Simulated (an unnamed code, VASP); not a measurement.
Two plane-wave programs on Cs3SF6

```
F S Cs
1.0
     0.00000    6.76111    0.00000
     6.76111    0.00000    0.00000
     3.38055    3.38055   -4.79949
F S Cs
6 1 3
Direct
  0.00000 0.27711 0.00000
  0.27711 0.00000 0.00000
  0.00000 0.72289 0.00000
  0.72289 0.00000 0.00000
  0.24272 0.24272 0.51457
  0.75728 0.75728 0.48543
  0.00000 0.00000 0.00000
  0.50000 0.50000 0.00000
  0.75000 0.25000 0.50000
  0.25000 0.75000 0.50000
```

Alike in both runs: functional PBE; k mesh 6 × 6 × 6; no spin polarisation.

The unnamed code relaxed the structure, and its values are those at the end. VASP's run is a single point on that final structure, the one shown.

|  | VASP | unnamed code |
| --- | --- | --- |
| version | VASP 6.6.1 | unnamed code |
| potentials or method | VASP PAW PBE potentials, release 64 (F, S, Cs_sv) | PAW plane waves |
| plane-wave cutoff (eV) | 520 | 420 |
| occupations | fermi-dirac, width 0.1 eV | fermi-dirac |
| valence electrons in the cell | 75 | 75 |

The unnamed code gave:

* pressure (GPa): 4.4
* rms of the force components (eV/Å): 0.006

Q: Which values does VASP return?

A: Pressure (GPa): 4.4; rms of the force components (eV/Å): 0.031.

The unnamed code's warnings: stress scf threshold loose.

Spin-orbit coupling is off throughout.

Cost of the runs:

- unnamed code: 68 s of wall time on 2 threads of an Arm Neoverse V2, started by `dft run input.yaml --threads 2 --pin off --max-ram 2560MiB --backend cpu --events-out ev --progress --plain --runs-dir out`.

Each time is that of a single run on a shared host, so it is rough. The unnamed code's time covers its whole relaxation, of 8 steps. The unnamed code was a development build.
